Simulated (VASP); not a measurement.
Runs of VASP 6.6.1 on EuMn. The structure is that of space group Pm-3m (No. 221), or close to it. The cells are those of the table. 

| cell | gap on the mesh (eV) | pressure (GPa) | moment (μB) |
| --- | --- | --- | --- |
| a = 3.495 Å, 2 atoms | none | 0.9 | (a) |
| a = 3.542 Å, 2 atoms | none | (b) | 3.56 |
| a = 3.471 Å, 2 atoms | none | 1.9 | 3.58 |
| a = 3.565 Å, 2 atoms | none | -1.7 | 3.56 |
| a = 3.519 Å, 2 atoms | none | 0.0 | 3.56 |

Alike in all rows: task single point; level PBEsol; potentials or basis VASP PAW PBE potentials, release 64 (Eu, Mn_pv); spin collinear, ferrimagnetic start; k mesh 8 × 8 × 8; cutoff (eV) 520; smearing gaussian 0.05 eV.

Question: Fill in the values left out.

Answer: (a) 3.57; (b) -0.9.

Caveats: the PAW data sets were made with another functional, which shifts forces and pressure a little; spin-orbit coupling is left out, which moves the levels of the heavy elements; without U or exact exchange the f levels are misplaced, which can close gaps and shift moments and volumes.

A k mesh can miss the band edges, and the runs leave out spin-orbit coupling on Eu.

A gap of «none» marks levels without a gap at the run's occupations.

Time and hardware: 5 timed runs behind this (PBEsol single point; inputs of 2 atoms) took 2.1 to 2.4 min of wall time each (median 2.2 min), on one MPI rank of Intel Xeon Platinum 8259CL (Skylake/Cascade Lake). Launch command: `mpirun -np 1 vasp_std > vasp.out`. The hosts were shared with other jobs.
